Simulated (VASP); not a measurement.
Write the native input for VASP 6.6.1 that does the following.

```
Task                   : relaxation of shape and atoms at fixed volume
Functional             : PBE
Dispersion             : D3(BJ)
Potentials or basis    : VASP PAW PBE potentials, release 64 (Al, N)
Cutoff                 : 600 eV
k mesh                 : 9 × 9 × 6
Occupations            : gaussian, width 0.02 eV
Spin                   : no spin polarisation
Dipole correction      : no
Further INCAR settings : ALGO = Normal; EDIFF = 1e-07; IBRION = 2; EDIFFG = -0.01; NSW = 50; ISIF = 4
```

The structure of AlN lies in POSCAR:

```
AlN
1.0
    3.0780189415      0.0000000000      0.0000000000
   -1.5390094708      2.6656425967      0.0000000000
    0.0000000000      0.0000000000      4.9284739007
Al N
2 2
Direct
    0.3333333333      0.6666666667     -0.0009400898
    0.6666666667      0.3333333333      0.4990599102
    0.3333333333      0.6666666667      0.3809400898
    0.6666666667      0.3333333333      0.8809400898
```

One way to write it, as run:

INCAR

```
SYSTEM = AlN
ALGO     = Normal         ! electronic algorithm
EDIFF    = 1E-7           ! SCF threshold, eV
EDIFFG   = -0.01          ! ionic threshold
ENCUT    = 600            ! plane-wave cutoff, eV
GGA      = PE             ! functional
GGA_COMPAT= .FALSE.      
IBRION   = 2              ! ionic algorithm
ISIF     = 4              ! what is computed and relaxed
ISMEAR   = 0              ! smearing method
IVDW     = 12             ! dispersion correction
LASPH    = .TRUE.         ! aspherical terms in the spheres
LCHARG   = .FALSE.        ! write CHGCAR
LREAL    = .FALSE.        ! projectors in reciprocal space
LWAVE    = .FALSE.        ! write WAVECAR
NELM     = 120            ! most SCF steps
NELMIN   = 4            
NSW      = 50             ! ionic steps
PREC     = Accurate       ! precision mode
SIGMA    = 0.02           ! smearing width, eV
```

KPOINTS

```
k-points
0
G
  9 9 6
  0 0 0
```

Potentials or basis: VASP PAW PBE potentials, release 64 (Al, N).

Launch:

```bash
$ cat potpaw_PBE.64/Al/POTCAR potpaw_PBE.64/N/POTCAR > POTCAR
$ mpirun -np 1 vasp_std > vasp.out
```

Results of the run:

```json
{"Energy gained by relaxing": "0.0 meV/atom", "Ionic steps": "5", "Pressure after relaxing": "6.1 GPa", "Band gap on the k mesh": "4.48 eV", "Dispersion energy per atom": "-0.278 eV"}
```

Wall time 61 s on 1 thread of Intel Xeon 8481C, on a shared host, peak memory 0.2 GiB.
